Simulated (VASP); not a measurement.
# C in VASP: single point with LDA

Aim: the single point of C with LDA.

Program: VASP 6.6.1. These are calculated values, not measurements. Logs are shortened: lines on timing, memory, paths and dates and some standing lists are left out, and cuts for length are marked.

**1. The cell of the first run**

The cell holds a sheet with vacuum, 2 atoms: a = 2.444 Å, b = 2.444 Å, c = 23.800 Å, α = 90.00°, β = 90.00°, γ = 120.00°.

**2. Single point, LDA**

INCAR reads:

```
ALGO = Normal
DIPOL = 0.5 0.5 0.294
EDIFF = 1E-6
ENCUT = 520
GGA = CA
GGA_COMPAT = F
IDIPOL = 3
ISIF = 2
ISMEAR = 0
LASPH = T
LCHARG = F
LDIPOL = T
LREAL = F
LWAVE = F
NBANDS = 11
NELM = 120
NELMDL = -8
PREC = Accurate
SIGMA = 0.03
```

KPOINTS reads:

```
k-points
0
Gamma
  18 18 1
```

POSCAR reads:

```
C
1.0
    2.4444568839      0.0000000000      0.0000000000
   -1.2222284420      2.1169617600      0.0000000000
    0.0000000000      0.0000000000     23.8000000000
C
2
Direct
    0.3333333333      0.6666666667      0.2941176471
    0.6666666667      0.3333333333      0.2941176471
```

Potentials or basis: VASP PAW LDA potentials, release 64 (C).

Run with:

```
$ cat potpaw_LDA.64/C/POTCAR > POTCAR
$ mpirun -np 1 vasp_std > vasp.out
```

OUTCAR:

```text
EDIFF = 1E-6
   ENCUT = 520
   GGA = CA
   ISIF = 2
   ISMEAR = 0
   LASPH = T
   LREAL = F
   NELM = 120
   NELMDL = -8
   PREC = Accurate

 ion  position               nearest neighbor table
   1  0.333  0.667  0.294-   2 1.41   2 1.41   2 1.41
   2  0.667  0.333  0.294-   1 1.41   1 1.41   1 1.41

  LATTYP: Found a hexagonal cell.
 ALAT       =     2.4444568839
 C/A-ratio  =     9.7363140895

  Lattice vectors:

 A1 = (   2.4444568839,   0.0000000000,   0.0000000000)
 A2 = (  -1.2222284420,   2.1169617600,   0.0000000000)
 A3 = (   0.0000000000,   0.0000000000,  23.8000000000)

Analysis of symmetry for initial positions (statically):
=====================================================================
 Subroutine PRICEL returns:
 Original cell was already a primitive cell.

 Routine SETGRP: Setting up the symmetry group for a
 hexagonal supercell.

 Subroutine GETGRP returns: Found 24 space group operations
 (whereof 12 operations were pure point group operations)
 out of a pool of 24 trial point group operations.

The static configuration has the point symmetry C_6v.
 The point group associated with its full space group is D_6h.

Analysis of symmetry for dynamics (positions and initial velocities):
=====================================================================
 Subroutine PRICEL returns:
 Original cell was already a primitive cell.

 Routine SETGRP: Setting up the symmetry group for a
 hexagonal supercell.

 Subroutine GETGRP returns: Found 24 space group operations
 (whereof 12 operations were pure point group operations)
 out of a pool of 24 trial point group operations.

The dynamic configuration has the point symmetry C_6v.
 The point group associated with its full space group is D_6h.

 Subroutine INISYM returns: Found 24 space group operations
 (whereof 12 operations are pure point group operations),
 and found     1 'primitive' translations

----------------------------------------------------------------------------------------

                                     Primitive cell

  volume of cell :     123.1608

  direct lattice vectors                    reciprocal lattice vectors
     2.444456884  0.000000000  0.000000000     0.409088827  0.236187545  0.000000000
    -1.222228442  2.116961760  0.000000000     0.000000000  0.472375089  0.000000000
     0.000000000  0.000000000 23.800000000     0.000000000  0.000000000  0.042016807

  length of vectors
     2.444456884  2.444456884 23.800000000     0.472375089  0.472375089  0.042016807

  position of ions in fractional coordinates (direct lattice)
     0.333333333  0.666666667  0.294117647
     0.666666667  0.333333333  0.294117647

  ion indices of the primitive-cell ions
   primitive index   ion index
                 1           1
                 2           2

----------------------------------------------------------------------------------------

 KPOINTS: k-points

Automatic generation of k-mesh.
 Grid dimensions read from file:
 generate k-points for:   18   18    1

 Generating k-lattice:

  Cartesian coordinates                     Fractional coordinates (reciprocal lattice)
     0.022727157  0.013121530  0.000000000     0.055555556  0.000000000  0.000000000
     0.000000000  0.026243061  0.000000000     0.000000000  0.055555556  0.000000000
     0.000000000  0.000000000  0.042016807     0.000000000  0.000000000  1.000000000

  Length of vectors
     0.026243061  0.026243061  0.042016807

  Shift w.r.t. Gamma in fractional coordinates (k-lattice)
     0.000000000  0.000000000  0.000000000

 Subroutine IBZKPT returns following result:
 ===========================================

 Found     37 irreducible k-points:

 Following reciprocal coordinates:
            Coordinates               Weight
  0.000000  0.000000  0.000000      1.000000
  0.055556  0.000000  0.000000      6.000000
  0.111111  0.000000  0.000000      6.000000
  0.166667  0.000000  0.000000      6.000000
  0.222222 -0.000000  0.000000      6.000000
  0.277778  0.000000  0.000000      6.000000
[... 16 lines left out ...]
  0.333333  0.111111  0.000000     12.000000
  0.388889  0.111111  0.000000     12.000000
 [... further k-points ...]
   k-points           NKPTS =     37   k-points in BZ     NKDIM =     37   number of bands    NBANDS=     11
   number of dos      NEDOS =    301   number of ions     NIONS =      2
   total plane-waves  NPLWV =  58320
   dimension x,y,z NGX =    18 NGY =   18 NGZ =  180
   dimension x,y,z NGXF=    36 NGYF=   36 NGZF=  360
   ions per type =               2
   NGX,Y,Z   is equivalent  to a cutoff of  12.24, 12.24, 12.57 a.u.
   NGXF,Y,Z  is equivalent  to a cutoff of  24.48, 24.48, 25.15 a.u.
 SYSTEM =  unknown system
   PREC   = accura    normal or accurate (medium, high low for compatibility)
   ISTART =      0    job   : 0-new  1-cont  2-samecut
   ICHARG =      2    charge: 1-file 2-atom 10-const
   ISPIN  =      1    spin polarized calculation?
   LNONCOLLINEAR =      F non collinear calculations
   LSORBIT =      F    spin-orbit coupling
   LASPH  =      T    aspherical Exc in radial PAW
   ENCUT  =  520.0 eV  38.22 Ry    6.18 a.u.   4.55  4.55 44.25*2*pi/ulx,y,z
   NELM   =    120;   NELMIN=  2; NELMDL= -8     # of ELM steps
   EDIFF  = 0.1E-05   stopping-criterion for ELM
   LREAL  =      F    real-space projection
   EDIFFG = 0.1E-04   stopping-criterion for IOM
   NSW    =      0    number of steps for IOM
   IBRION =     -1    ionic relax: 0-MD 1-quasi-New 2-CG
   NFREE  =      0    steps in history (QN), initial steepest desc. (CG)
   ISIF   =      2    stress and relaxation
   ISYM   =      2    0-nonsym 1-usesym 2-fastsym
   POTIM  = 0.5000    time-step for ionic-motion
   TEBEG  =    0.0;   TEEND  =   0.0 temperature during run
   PSTRESS=    0.0 pullay stress
   NELECT =       8.0000    total number of electrons
   NUPDOWN=      -1.0000    fix difference up-down
   EMIN   =  10.00;   EMAX   =-10.00  energy-range for DOS
   EFERMI =   0.00;   METHOD = LEGACY
   ISMEAR =     0;   SIGMA  =   0.03  broadening in eV -4-tet -1-fermi 0-gaus
   EFERMI_NEDOS =   21; number of points for ismear=-14 and -15
   IALGO  =     38    algorithm
   IMIX   =      4    mixing-type and parameters
     AMIX     =   0.40;   BMIX     =  1.00
     AMIX_MAG =   1.60;   BMIX_MAG =  1.00
  volume/ion in A,a.u.               =      61.58       415.56
  Fermi-wavevector in a.u.,A,eV,Ry     =   0.658083  1.243597  5.892320  0.433073
  Thomas-Fermi vector in A             =   1.729793
   LORBIT       =      0    0 simple, 1 ext, 2 COOP (PROOUT), +10 PAW based schemes
   GGA     = CA    functional components
   LHFCALC =     F    Hartree Fock is set to
   AEXX    =    0.0000 exact exchange contribution
   IVDW    =     0    specifies the selected vdW correction
   LEPSILON=     F    determine dielectric tensor
   LRPA    =     F    only Hartree local field effects (RPA)
 non-spin polarized calculation
 Gauss-broadening in eV      SIGMA  =   0.03
  energy-cutoff  :      520.00
  volume of cell :      123.16
 maximum number of plane-waves:      3366
   NGX =  9   NGY =  9   NGZ = 89

 dipolmoment           0.000000      0.000000     -0.000000 electrons x Angstroem

 number of electron       7.9999998 magnetization

 dipolmoment           0.000000      0.000000      0.000002 electrons x Angstroem

 Free energy of the ion-electron system (eV)
  ---------------------------------------------------
  ext. energy  EPLUGINS =         0.00000000
  ---------------------------------------------------
  free energy    TOTEN  =       -20.17430872 eV

  energy without entropy =      -20.17409976  energy(sigma->0) =      -20.17420424

 E-fermi :  -3.1727     XC(G=0):  -1.8796

 val. band max:       -3.1726935346   @ k =   0.3333   0.3333   0.0000
 cond. band min:      -3.1726935294   @ k =   0.3333   0.3333   0.0000
 fundamental gap:      0.0000000052
 Fermi energy:        -3.1726935318

 k-point     1 :       0.0000    0.0000    0.0000
  band No.  band energies     occupation
      1     -22.6815      2.00000
      2     -10.9908      2.00000
      3      -6.2006      2.00000
      4      -6.2006      2.00000
      5       0.1551      0.00000
      6       1.1015      0.00000
      7       1.3686      0.00000
      8       1.9442      0.00000
      9       2.2806      0.00000
     10       3.3769      0.00000
     11       3.8271      0.00000

 k-point     2 :       0.0556    0.0000    0.0000
  band No.  band energies     occupation
      1     -22.6079      2.00000
      2     -10.9016      2.00000
      3      -6.4933      2.00000
      4      -6.3610      2.00000
      5       0.2550      0.00000
      6       1.2034      0.00000
      7       1.4721      0.00000
      8       2.0468      0.00000
      9       2.3832      0.00000
     10       3.4788      0.00000
     11       3.9284      0.00000

 k-point     3 :       0.1111    0.0000    0.0000
  band No.  band energies     occupation
      1     -22.3874      2.00000
      2     -10.6349      2.00000
      3      -7.3001      2.00000
      4      -6.7867      2.00000
      5       0.5548      0.00000
      6       1.5088      0.00000
      7       1.7824      0.00000
      8       2.3547      0.00000
      9       2.6912      0.00000
     10       3.7845      0.00000
     11       4.2322      0.00000

 k-point     4 :       0.1667    0.0000    0.0000
  band No.  band energies     occupation
      1     -22.0211      2.00000
      2     -10.1940      2.00000
      3      -8.4646      2.00000
      4      -7.3588      2.00000
      5       1.0544      0.00000
      6       2.0167      0.00000
      7       2.2996      0.00000
      8       2.8672      0.00000
      9       3.2044      0.00000
     10       4.2924      0.00000
     11       4.7336      0.00000

 k-point     5 :       0.2222   -0.0000    0.0000
  band No.  band energies     occupation
      1     -21.5108      2.00000
      2      -9.8339      2.00000
      3      -9.5851      2.00000
      4      -7.9660      2.00000
      5       1.7531      0.00000
      6       2.7224      0.00000
      7       3.0236      0.00000
      8       3.5810      0.00000
      9       3.9217      0.00000
     10       4.8947      0.00000
     11       5.1679      0.00000
[... 211 lines left out ...]
 k-point    21 :       0.2222    0.1111    0.0000
  band No.  band energies     occupation
      1     -20.6442      2.00000
      2     -11.2767      2.00000
      3      -9.3585      2.00000
      4      -8.5647      2.00000
      5       2.9505      0.00000
      6       3.0969      0.00000
      7       3.9507      0.00000
      8       4.2650      0.00000
      9       4.8134      0.00000
     10       5.1538      0.00000
     11       6.1557      0.00000

 k-point    22 :       0.2778    0.1111    0.0000
  band No.  band energies     occupation
      1     -19.8595      2.00000
      2     -12.6688      2.00000
      3      -9.8718      2.00000
      4      -7.6696      2.00000
      5       1.6239      0.00000
      6       4.0400      0.00000
      7       5.0441      0.00000
      8       5.4021      0.00000
      9       5.9335      0.00000
     10       6.0178      0.00000
     11       6.3082      0.00000

 k-point    23 :       0.3333    0.1111    0.0000
  band No.  band energies     occupation
      1     -18.9477      2.00000
      2     -14.0548      2.00000
      3     -10.2444      2.00000
      4      -6.6896      2.00000
      5       0.1818      0.00000
      6       5.3057      0.00000
      7       5.9119      0.00000
      8       6.3224      0.00000
      9       6.7485      0.00000
     10       7.2493      0.00000
     11       7.6242      0.00000

 k-point    24 :       0.3889    0.1111    0.0000
  band No.  band energies     occupation
      1     -17.9315      2.00000
      2     -15.3698      2.00000
      3     -10.4704      2.00000
      4      -5.7625      2.00000
      5      -1.0415      0.00000
      6       5.7814      0.00000
      7       6.8010      0.00000
      8       7.7335      0.00000
      9       8.2987      0.00000
     10       8.7402      0.00000
     11       9.1558      0.00000

 [... further k-points ...]

------------------------ aborting loop because EDIFF is reached ----------------------------------------

 vacuum level on the upper side and lower side of the slab       (xc-potential included)        -0.010        -0.010

  FORCE on cell =-STRESS in cart. coord.  units (eV):
  Direction    XX          YY          ZZ          XY          YZ          ZX
  --------------------------------------------------------------------------------------
  -------------------------------------------------------------------------------------
  Total        0.1519603      0.1519603     -0.0140649     -0.0000000      0.0000000      0.0000000
  in kB        1.9768258      1.9768258     -0.1829678     -0.0000000      0.0000000      0.0000000
  external PRESSURE =       1.2568946 kB  Pullay stress =       0.0000000 kB

 VOLUME and BASIS-vectors are now :
 -----------------------------------------------------------------------------
  energy-cutoff  :      520.00
  volume of cell :      123.16
      direct lattice vectors                 reciprocal lattice vectors
     2.444456884  0.000000000  0.000000000     0.409088827  0.236187545  0.000000000
    -1.222228442  2.116961760  0.000000000     0.000000000  0.472375089  0.000000000
     0.000000000  0.000000000 23.800000000     0.000000000  0.000000000  0.042016807

 POSITION                                       TOTAL-FORCE (eV/Angst)
 -----------------------------------------------------------------------------------
     -0.00000      1.41131      7.00000        -0.000000     -0.000000      0.000000
      1.22223      0.70565      7.00000         0.000000      0.000000     -0.000000
 -----------------------------------------------------------------------------------
    total drift:                                0.000000      0.000000      0.000022

  FREE ENERGIE OF THE ION-ELECTRON SYSTEM (eV)
  ---------------------------------------------------
  free  energy   TOTEN  =       -20.1743087220 eV

  energy  without entropy=      -20.1740997629  energy(sigma->0) =      -20.17420424

 vacuum level on the upper side and lower side of the slab         1.296         1.296
```

It took 71 s on 1 thread of Intel Xeon 8481C, shared host; peak memory 0.2 GiB.

Results:

```
Free energy            : -20.1743 eV
Band gap on the k mesh : zero (filled and empty bands touch)
```

Levels at points of the mesh, in eV from the Fermi level:
```
           k point  band 1  band 2  band 3  band 4  band 5  band 6  band 7  band 8
(0.00, 0.00, 0.00)  -19.51   -7.82   -3.03   -3.03    3.33    4.27    4.54    5.12
(0.50, 0.00, 0.00)  -14.12  -13.32   -6.48   -2.40    1.64    7.71   11.27   11.37
```
